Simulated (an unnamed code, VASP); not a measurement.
# AlNi2: VASP beside the unnamed code

File POSCAR:

```
AlNi2
1.0
    3.9740030242      0.0000000000      0.0000000000
   -1.9870015121      3.4415875737      0.0000000000
    0.0000000000      0.0000000000      4.9042588200
Al Ni
2 4
Direct
    0.3333333333      0.6666666667      0.1898740600
    0.6666666667      0.3333333333      0.8101259400
    0.3333333333      0.6666666667      0.6851100400
    0.6666666667      0.3333333333      0.3148899600
    0.0000000000      0.0000000000      0.5000000000
    0.0000000000      0.0000000000      0.0000000000
```

File INCAR.step1:

```
SYSTEM = AlNi2
PREC = Accurate
ENCUT = 520
ISMEAR = 1
SIGMA = 0.5
LREAL = .False.
LASPH = .True.
NELM = 100
NBANDS = 32
GGA = PE
ALGO = Normal
EDIFF = 1E-4
LWAVE = .True.
LCHARG = .False.
```

The input INCAR.step2:

```
SYSTEM = AlNi2
PREC = Accurate
ENCUT = 520
EDIFF = 1E-6
ISMEAR = 1
SIGMA = 0.5
LREAL = .False.
LASPH = .True.
NELM = 100
ALGO = Normal
ISIF = 2
LWAVE = .False.
LCHARG = .False.
METAGGA = R2SCAN
LMIXTAU = .True.
NBANDS = 32
ISTART = 1
```

The input KPOINTS:

```
Automatic mesh
0
Gamma
  12 12 8
  0 0 0
```

Input for the unnamed code:

```yaml
crystal:
  lattice:
    - [3.9740030242, 0.0, 0.0]
    - [-1.9870015121, 3.4415875737, 0.0]
    - [0.0, 0.0, 4.90425882]
  atoms:
    - { symbol: Al, position: [0.3333333333, 0.6666666667, 0.18987406] }
    - { symbol: Al, position: [0.6666666667, 0.3333333333, 0.81012594] }
    - { symbol: Ni, position: [0.3333333333, 0.6666666667, 0.68511004] }
    - { symbol: Ni, position: [0.6666666667, 0.3333333333, 0.31488996] }
    - { symbol: Ni, position: [0.0, 0.0, 0.5] }
    - { symbol: Ni, position: [0.0, 0.0, 0.0] }
basis:
  ecutwfc: 500
kpoints:
  mp_grid: { grid: [12, 12, 8] }
hamiltonian:
  xc: r2scan
scf:
  occupations: { method: cold, width: 0.5 }
output:
  forces: true
  stress: true
  eigenvalues: true
```

Alike in both runs: task single point; functional r2SCAN; k mesh 12 × 12 × 8; no spin polarisation.

```csv
,VASP,unnamed code
version,VASP 6.6.1,unnamed code
potentials or method,"VASP PAW PBE potentials, release 64 (Al, Ni)","scalar-relativistic, plane waves, PAW"
plane-wave cutoff (eV),520,500
occupations,"methfessel-paxton of order 1, width 0.5 eV","cold, width 0.5 eV"
valence electrons in the cell,46,78
```

VASP gave:

* gap on the k mesh at the Fermi level (eV): none
* pressure (GPa): 0.3
* traceless stress, the component that is largest in VASP (GPa): -0.25
* rms of the force components (eV/Å): 0.009

Q: Which values does the unnamed code return?

A: gap on the k mesh at the Fermi level (eV): none; pressure (GPa): -0.3; traceless stress, the component that is largest in VASP (GPa): -0.24; rms of the force components (eV/Å): 0.020.

VASP's potentials were made for PBE, not for r2SCAN. Atom by atom the forces differ by 0.014 eV/Å (rms over components). A gap of «none» marks a metal or a gap that the smearing closes. VASP's potentials hold 46 valence electrons a cell and the unnamed code's 78, so a difference there can come from the potentials and not from the codes.

Time and hardware:

- unnamed code: 45 s of wall time on 1 thread of an Intel Xeon Platinum 8488C (Sapphire Rapids), started by `dft run input.yaml --threads 1 --pin off --max-ram 2560MiB --backend cpu --events-out ev --progress --plain --runs-dir out`.

Each time is that of a single run on a shared host, so it is rough. A run may also have computed things that aren't shown. The unnamed code was a development build. These times show the scale of the cost.
